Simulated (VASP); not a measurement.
The system is Ho2O.

```xyz
6
Lattice="5.5456 0.0000 0.0000 0.0000 5.5456 0.0000 0.0000 0.0000 4.4361" Properties=species:S:1:pos:R:3 pbc="T T T"
Ho    4.5230    1.0226    0.0000
Ho    1.0226    4.5230    0.0000
Ho    1.7502    1.7502    2.2181
Ho    3.7954    3.7954    2.2181
O     0.0000    0.0000    2.2181
O     2.7728    2.7728    0.0000
```

The cell was generated, and may not be a known phase.

| Quantity | Value |
| --- | --- |
| Program | VASP 6.6.1 |
| Task | relaxation of cell and atoms |
| Functional | PBE |
| Potentials or basis | VASP PAW PBE potentials, release 64 (Ho_3, O), 4f in core |
| Cutoff | 600 eV |
| k mesh | 3 × 3 × 4 |
| Occupations | gaussian, width 0.2 eV |
| Spin | no spin polarisation |

At the start: pressure -8.4 GPa; volume 22.74 Å³/atom.

**Question.** Where does the relaxation end?

**Answer.** Over 6 steps the energy falls by 587.2 meV/atom and the volume is 19.54 Å³/atom (-14.1 %); space group P4_2/mnm (No. 136, to 0.1 Å) before and after.

Step by step:
```tsv
step	energy change (eV)	largest force (eV/Å)	pressure (GPa)	volume (Å³)
1	0.0000	2.4627	-8.42	136.43
2	-3.1497	0.6963	3.89	112.93
3	-3.2105	0.5492	6.62	110.15
4	-3.5010	0.0436	-2.08	120.12
5	-3.5175	0.1292	-0.66	118.12
6	-3.5230	0.0755	-0.02	117.24
```

Final structure:
```xyz
6
Lattice="5.7696 0.0000 0.0000 0.0000 5.7696 0.0000 0.0000 0.0000 3.5219" Properties=species:S:1:pos:R:3 pbc="T T T"
Ho    4.5766    1.1930    0.0000
Ho    1.1930    4.5766    0.0000
Ho    1.6918    1.6918    1.7609
Ho    4.0778    4.0778    1.7609
O     0.0000    0.0000    1.7609
O     2.8848    2.8848    0.0000
```

Caveat: the k points lie up to 0.45 Å⁻¹ apart in the final cell; a cell axis changed by over 15 % at a fixed basis, so the end point is rough; the run has no spin polarisation; the relaxation stopped at a loose force limit of 0.08 eV/Å, so its end isn't a converged minimum.

The PBE cell relaxation behind this (6 atoms in its input) took 2.4 min (wall time) on one MPI rank of Intel Xeon 6975P-C (Granite Rapids). Launch command: `mpirun -np 1 vasp_std > vasp.out`. The host was shared, so the time is rough.
